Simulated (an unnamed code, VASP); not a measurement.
## Zr3SiO8: VASP beside the unnamed code

```xyz
12
Lattice="4.6088 0.0000 0.0000 0.0000 4.6088 0.0000 0.0000 0.0000 6.5178" Properties=species:S:1:pos:R:3 pbc="T T T"
Zr    2.3044    0.0000    1.6294
Zr    0.0000    2.3044    4.8883
Zr    2.3044    2.3044    0.0000
Si    0.0000    0.0000    3.2589
O     0.0000    3.4566    4.0736
O     2.3044    1.1522    0.8147
O     0.0000    1.1522    4.0736
O     2.3044    3.4566    0.8147
O     1.1522    0.0000    2.4442
O     3.4566    2.3044    5.7030
O     3.4566    0.0000    2.4442
O     1.1522    2.3044    5.7030
```

Alike in both runs: task single point; functional PBE; k mesh 4 × 4 × 4; occupations gaussian, width 0.1 eV; no spin polarisation.

```csv
,VASP,unnamed code
version,VASP 6.6.1,unnamed code
potentials or method,"VASP PAW PBE potentials, release 64 (Zr_sv, Si, O)","scalar-relativistic, plane waves, PAW"
plane-wave cutoff (eV),520,420
valence electrons in the cell,88,88
```

|  | VASP | unnamed code | unnamed code less VASP |
| --- | --- | --- | --- |
| gap on the k mesh at the Fermi level (eV) | none | none | - |
| rms of the force components (eV/Å) | 13.197 | 12.499 | -0.6979 |

Atom by atom the forces differ by 0.698 eV/Å (rms over components). A gap of «none» marks a metal or a gap that the smearing closes.

Cost of the runs:

- unnamed code: 6.1 s of wall time on 1 thread of an AMD EPYC 9R45 (Zen 5), started by `dft run input.yaml --threads 1 --pin off --max-ram 2560MiB --backend cpu --events-out ev --progress --plain --runs-dir out`.

Each run was timed once on a host shared with other jobs, which can slow it. A run may also have computed things that aren't shown. The unnamed code was a development build. These times show the scale of the cost.
